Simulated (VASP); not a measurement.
# GaSb (I-4m2) in VASP: single point with PBE0

Aim: the single point of GaSb with PBE0.

All numbers are computed with VASP 6.6.1; they aren't measurements. Logs are shortened: lines on timing, memory, paths and dates and some standing lists are left out, and cuts for length are marked.

## (1) The cell of the first run

The structure is tetragonal, space group I-4m2 (No. 119). Conventional cell: a = 5.507 Å, b = 5.507 Å, c = 3.181 Å, α = 90.00°, β = 90.00°, γ = 90.00°. Within 3.8 Å of Sb (site symmetry -4m2) lie 8 Ga at 2.87 to 3.64 Å and 2 Sb at 3.18 Å. Within 3.8 Å of Ga (site symmetry -4m2) lie 8 Sb at 2.87 to 3.64 Å and 2 Ga at 3.18 Å.

## (2) Single point, PBE0, non-collinear spin, zero start, spin-orbit coupling

The input, POSCAR:

```
GaSb
1.0
   -2.7534340000      2.7534340000      1.5907070000
    2.7534340000     -2.7534340000      1.5907070000
    2.7534340000      2.7534340000     -1.5907070000
Sb Ga
1 1
Direct
    0.0000000000      0.0000000000      0.0000000000
    0.7500000000      0.2500000000      0.5000000000
```

The input, INCAR.step1:

```
SYSTEM = GaSb
PREC = Accurate
ENCUT = 520
EDIFF = 1E-5
ISMEAR = -1
SIGMA = 0.05
LREAL = .FALSE.
LASPH = .TRUE.
NELM = 150
ALGO = Normal
ISIF = 2
LWAVE = .TRUE.
LCHARG = .FALSE.
MAGMOM = 0 0 0 0 0 0
LORBIT = 11
LSORBIT = .TRUE.
GGA_COMPAT = .FALSE.
LORBMOM = .TRUE.
NBANDS = 30
GGA = PE
KPAR = 4
```

The input, INCAR.step2:

```
SYSTEM = GaSb
PREC = Accurate
ENCUT = 520
EDIFF = 1E-6
ISMEAR = -1
SIGMA = 0.05
LREAL = .FALSE.
LASPH = .TRUE.
NELM = 150
ALGO = Normal
ISIF = 2
LWAVE = .FALSE.
LCHARG = .FALSE.
MAGMOM = 0 0 0 0 0 0
LORBIT = 11
LSORBIT = .TRUE.
GGA_COMPAT = .FALSE.
LORBMOM = .TRUE.
GGA = PE
LHFCALC = .TRUE.
AEXX = 0.25
PRECFOCK = Normal
NBANDS = 30
ISTART = 1
KPAR = 4
```

The input, KPOINTS:

```
Automatic mesh
0
G
  4 4 4
  0 0 0
```

Potentials or basis: VASP PAW PBE potentials, release 64 (Sb, Ga_d).

Started as:

```console
cat potpaw_PBE.64/Sb/POTCAR potpaw_PBE.64/Ga_d/POTCAR > POTCAR
cp INCAR.step1 INCAR
mpirun -np 4 vasp_ncl > vasp.out
cp INCAR.step2 INCAR
mpirun -np 4 vasp_ncl > vasp.out
```

OUTCAR:

```text
SYSTEM = GaSb
   PREC = Accurate
   ENCUT = 520
   EDIFF = 1E-6
   ISMEAR = -1
   LREAL = .FALSE.
   LASPH = .TRUE.
   NELM = 150
   ISIF = 2
   LORBIT = 11
   LSORBIT = .TRUE.
   GGA = PE
   LHFCALC = .TRUE.
   AEXX = 0.25
   PRECFOCK = Normal
   ISTART = 1

 ion  position               nearest neighbor table
   1  0.000  0.000  0.000-   2 2.87   2 2.87   2 2.87   2 2.87
   2  0.750  0.250  0.500-   1 2.87   1 2.87   1 2.87   1 2.87

  LATTYP: Found a body centered tetragonal cell.
 ALAT       =     5.5068680000
 C/A-ratio  =     0.5777174975

  Lattice vectors:

 A1 = (  -2.7534340000,   2.7534340000,   1.5907070000)
 A2 = (   2.7534340000,  -2.7534340000,   1.5907070000)
 A3 = (   2.7534340000,   2.7534340000,  -1.5907070000)

Analysis of symmetry for initial positions (statically):
=====================================================================
 Subroutine PRICEL returns:
 Original cell was already a primitive cell.

 Routine SETGRP: Setting up the symmetry group for a
 body centered tetragonal supercell.

 Subroutine GETGRP returns: Found  8 space group operations
 (whereof  8 operations were pure point group operations)
 out of a pool of 16 trial point group operations.

The static configuration has the point symmetry D_2d.

Analysis of symmetry for dynamics (positions and initial velocities):
=====================================================================
 Subroutine PRICEL returns:
 Original cell was already a primitive cell.

 Routine SETGRP: Setting up the symmetry group for a
 body centered tetragonal supercell.

 Subroutine GETGRP returns: Found  8 space group operations
 (whereof  8 operations were pure point group operations)
 out of a pool of 16 trial point group operations.

The dynamic configuration has the point symmetry D_2d.

Analysis of structural, dynamic, and magnetic symmetry:
=====================================================================
 Subroutine PRICEL returns:
 Original cell was already a primitive cell.

 Routine SETGRP: Setting up the symmetry group for a
 body centered tetragonal supercell.

 Subroutine GETGRP returns: Found  8 space group operations
 (whereof  8 operations were pure point group operations)
 out of a pool of 16 trial point group operations.

The overall configuration has the point symmetry D_2d.

 Subroutine INISYM returns: Found  8 space group operations
 (whereof  8 operations are pure point group operations),
 and found     1 'primitive' translations

----------------------------------------------------------------------------------------

                                     Primitive cell

  volume of cell :      48.2391

  direct lattice vectors                    reciprocal lattice vectors
    -2.753434000  2.753434000  1.590707000     0.000000000  0.181591424  0.314325643
     2.753434000 -2.753434000  1.590707000     0.181591424  0.000000000  0.314325643
     2.753434000  2.753434000 -1.590707000     0.181591424  0.181591424  0.000000000

  length of vectors
     4.206322187  4.206322187  4.206322187     0.363009717  0.363009717  0.256809054

  position of ions in fractional coordinates (direct lattice)
     0.000000000  0.000000000  0.000000000
     0.750000000  0.250000000  0.500000000

  ion indices of the primitive-cell ions
   primitive index   ion index
                 1           1
                 2           2

----------------------------------------------------------------------------------------

 KPOINTS: Automatic mesh

Automatic generation of k-mesh.
 Grid dimensions read from file:
 generate k-points for:    4    4    4

 Generating k-lattice:

  Cartesian coordinates                     Fractional coordinates (reciprocal lattice)
     0.000000000  0.045397856  0.078581411     0.250000000 -0.000000000  0.000000000
[... 96 lines left out ...]
 number of electron      17.9999994 magnetization       0.0000000      0.0000000     -0.0000048

 number of electron      17.9999994 magnetization       0.0000000     -0.0000000     -0.0000054

 Free energy of the ion-electron system (eV)
  ---------------------------------------------------
  ext. energy  EPLUGINS =         0.00000000
  ---------------------------------------------------
  free energy    TOTEN  =        -9.32972750 eV

  energy without entropy =       -9.32956937  energy(sigma->0) =       -9.32964844

 E-fermi :   6.2799     XC(G=0):  -8.0961

 val. band max:        5.9498811753   @ k =   0.2500  -0.0000   0.0000
 cond. band min:       6.5883058444   @ k =  -0.2500   0.0000  -0.0000
 fundamental gap:      0.6384246692
 Fermi energy:         6.2798685507

 k-point     1 :       0.0000    0.0000    0.0000
  band No.  band energies     occupation
      1     -12.2210      1.00000
      2     -12.2210      1.00000
      3     -12.1873      1.00000
      4     -12.1873      1.00000
      5     -11.7701      1.00000
      6     -11.7701      1.00000
[... 517 lines left out ...]
     29      21.1501      0.00000
     30      21.1501      0.00000

------------------------ aborting loop because EDIFF is reached ----------------------------------------

  FORCE on cell =-STRESS in cart. coord.  units (eV):
  Direction    XX          YY          ZZ          XY          YZ          ZX
  --------------------------------------------------------------------------------------
  -------------------------------------------------------------------------------------
  Total       -2.1699476     -2.1699476      0.9023871      0.0000000      0.0000000     -0.0000000
  in kB      -72.0709589    -72.0709589     29.9711865      0.0000000      0.0000000     -0.0000000
  external PRESSURE =     -38.0569104 kB  Pullay stress =       0.0000000 kB

 VOLUME and BASIS-vectors are now :
 -----------------------------------------------------------------------------
  energy-cutoff  :      520.00
  volume of cell :       48.24
      direct lattice vectors                 reciprocal lattice vectors
    -2.753434000  2.753434000  1.590707000     0.000000000  0.181591424  0.314325643
     2.753434000 -2.753434000  1.590707000     0.181591424  0.000000000  0.314325643
     2.753434000  2.753434000 -1.590707000     0.181591424  0.181591424  0.000000000

 POSITION                                       TOTAL-FORCE (eV/Angst)
 -----------------------------------------------------------------------------------
      0.00000      0.00000      0.00000        -0.000000     -0.000000     -0.000000
      0.00000      2.75343      0.79535         0.000000      0.000000      0.000000
 -----------------------------------------------------------------------------------
    total drift:                               -0.000000      0.000001      0.000000

  FREE ENERGIE OF THE ION-ELECTRON SYSTEM (eV)
  ---------------------------------------------------
  free  energy   TOTEN  =        -9.3297275041 eV

  energy  without entropy=       -9.3295693732  energy(sigma->0) =       -9.32964844

 orbital moment (x)

 # of ion     p       d       tot
 ----------------------------------------
  1         0.000  -0.000   0.000
  2         0.000  -0.000  -0.000
 ----------------------------------------
            0.000  -0.000   0.000

 orbital moment (y)

 # of ion     p       d       tot
 ----------------------------------------
  1         0.000   0.000   0.000
  2        -0.000   0.000   0.000
 ----------------------------------------
            0.000   0.000   0.000

 orbital moment (z)

 # of ion     p       d       tot
 ----------------------------------------
  1         0.000   0.000   0.000
  2         0.000  -0.000   0.000
 ----------------------------------------
            0.000  -0.000   0.000

 Spin-Orbit-Coupling matrix elements

 Ion:    1  E_soc:     -0.1238699
 l=   1
     0.0000000    -0.0205766    -0.0202407
    -0.0205766     0.0000000    -0.0205766
    -0.0202407    -0.0205766     0.0000000
 l=   2
     0.0000000    -0.0000096     0.0000000    -0.0000096    -0.0001137
    -0.0000096     0.0000000    -0.0001597    -0.0000228    -0.0000330
     0.0000000    -0.0001597     0.0000000    -0.0001597     0.0000000
    -0.0000096    -0.0000228    -0.0001597     0.0000000    -0.0000330
    -0.0001137    -0.0000330     0.0000000    -0.0000330     0.0000000
 l=   3
     0.0000000     0.0000000     0.0000000     0.0000000     0.0000000     0.0000000     0.0000000
     0.0000000     0.0000000     0.0000000     0.0000000     0.0000000     0.0000000     0.0000000
     0.0000000     0.0000000     0.0000000     0.0000000     0.0000000     0.0000000     0.0000000
     0.0000000     0.0000000     0.0000000     0.0000000     0.0000000     0.0000000     0.0000000
     0.0000000     0.0000000     0.0000000     0.0000000     0.0000000     0.0000000     0.0000000
     0.0000000     0.0000000     0.0000000     0.0000000     0.0000000     0.0000000     0.0000000
     0.0000000     0.0000000     0.0000000     0.0000000     0.0000000     0.0000000     0.0000000

 Ion:    2  E_soc:     -0.0098979
 l=   1
     0.0000000    -0.0009168    -0.0009568
    -0.0009168     0.0000000    -0.0009168
    -0.0009568    -0.0009168     0.0000000
 l=   2
     0.0000000    -0.0001495     0.0000000    -0.0001495    -0.0005523
    -0.0001495     0.0000000    -0.0004415    -0.0001483    -0.0001379
     0.0000000    -0.0004415     0.0000000    -0.0004415     0.0000000
    -0.0001495    -0.0001483    -0.0004415     0.0000000    -0.0001379
    -0.0005523    -0.0001379     0.0000000    -0.0001379     0.0000000
 l=   3
     0.0000000     0.0000000     0.0000000     0.0000000     0.0000000     0.0000000     0.0000000
     0.0000000     0.0000000     0.0000000     0.0000000     0.0000000     0.0000000     0.0000000
     0.0000000     0.0000000     0.0000000     0.0000000     0.0000000     0.0000000     0.0000000
     0.0000000     0.0000000     0.0000000     0.0000000     0.0000000     0.0000000     0.0000000
     0.0000000     0.0000000     0.0000000     0.0000000     0.0000000     0.0000000     0.0000000
     0.0000000     0.0000000     0.0000000     0.0000000     0.0000000     0.0000000     0.0000000
     0.0000000     0.0000000     0.0000000     0.0000000     0.0000000     0.0000000     0.0000000

 total charge

# of ion       s       p       d       tot
------------------------------------------
    1        1.206   1.337   0.040   2.584
    2        0.951   0.534   9.965  11.449
--------------------------------------------------
tot          2.157   1.872  10.005  14.034

 magnetization (x)

# of ion       s       p       d       tot
------------------------------------------
    1        0.000   0.000   0.000   0.000
    2        0.000  -0.000  -0.000  -0.000
--------------------------------------------------
tot          0.000  -0.000  -0.000  -0.000

 magnetization (y)

# of ion       s       p       d       tot
------------------------------------------
    1        0.000   0.000   0.000   0.000
    2        0.000   0.000   0.000   0.000
--------------------------------------------------
tot          0.000   0.000   0.000   0.000

 magnetization (z)

# of ion       s       p       d       tot
------------------------------------------
    1        0.000   0.000   0.000   0.000
    2       -0.000   0.000   0.000  -0.000
--------------------------------------------------
tot         -0.000   0.000   0.000  -0.000
```

Wall time 38 min (4 MPI ranks of Oxide Virtual Turin-like, shared host); peak memory 0.33 GiB.

Results:

```
Free energy                                           : -9.3297 eV
Pressure                                              : -3.8 GPa
Net moment                                            : 0.00 μB per cell
Valence electrons inside the program's atomic spheres : Sb 2.58; Ga 11.45
```

Moments on the atoms (μB; x, y, z):
```
Sb  0.00 0.00 0.00
Ga  0.00 0.00 0.00
```

Caveat: the k points lie up to 0.57 Å⁻¹ apart; the PAW data sets were made with another functional, which shifts forces and pressure a little.
